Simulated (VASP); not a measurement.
# LiH: single point with PBEsol

Crystal: LiH.

```
Li H
1.0
     2.00032    2.00032    0.00000
    -2.00032    2.00032    0.00000
     0.00000    2.00032    1.98440
Li H
1 1
Direct
  0.00000 0.00000 0.00000
  0.50000 0.50000 0.00000
```

This cell differs from its parent crystal: in-plane strain +0.005.

```yaml
Program: VASP 6.6.1
Task: single point
Functional: PBEsol
Potentials_or_basis: VASP PAW PBE potentials, release 64 (Li_sv, H)
Cutoff: 750 eV
k_mesh: 10 × 10 × 10
Occupations: gaussian, width 0.01 eV
Spin: no spin polarisation
```

```
Pressure               : -0.4 GPa
Band gap on the k mesh : 2.66 eV (least direct gap 2.72 eV)
```

Stress tensor (GPa, compression positive):
```
-0.57  0.00  0.00
 0.00 -0.57  0.00
 0.00  0.00  0.06
```

Levels at points of the mesh, in eV from the valence-band top:
```tsv
k point	band 1	band 2	band 3	band 4	band 5
(0.00, 0.00, 0.00)	-43.72	-5.64	16.23	17.78	17.85
(0.50, 0.00, 0.00)	-43.67	-2.79	4.68	13.64	16.30
(0.50, 0.50, 0.00)	-43.65	-0.06	2.66	10.66	10.73
(0.00, 0.00, 0.50)	-43.65	0.00	2.77	10.56	10.56
```

Run time: 11 s on 1 thread of Intel(R) Xeon(R) Platinum 8488C (Sapphire Rapids), on a shared host, peak memory 0.16 GiB.

Caveat: the cell differs from its parent crystal (in-plane strain +0.005); the PAW data sets were made with another functional, which shifts forces and pressure a little. A k mesh can miss the band edges.
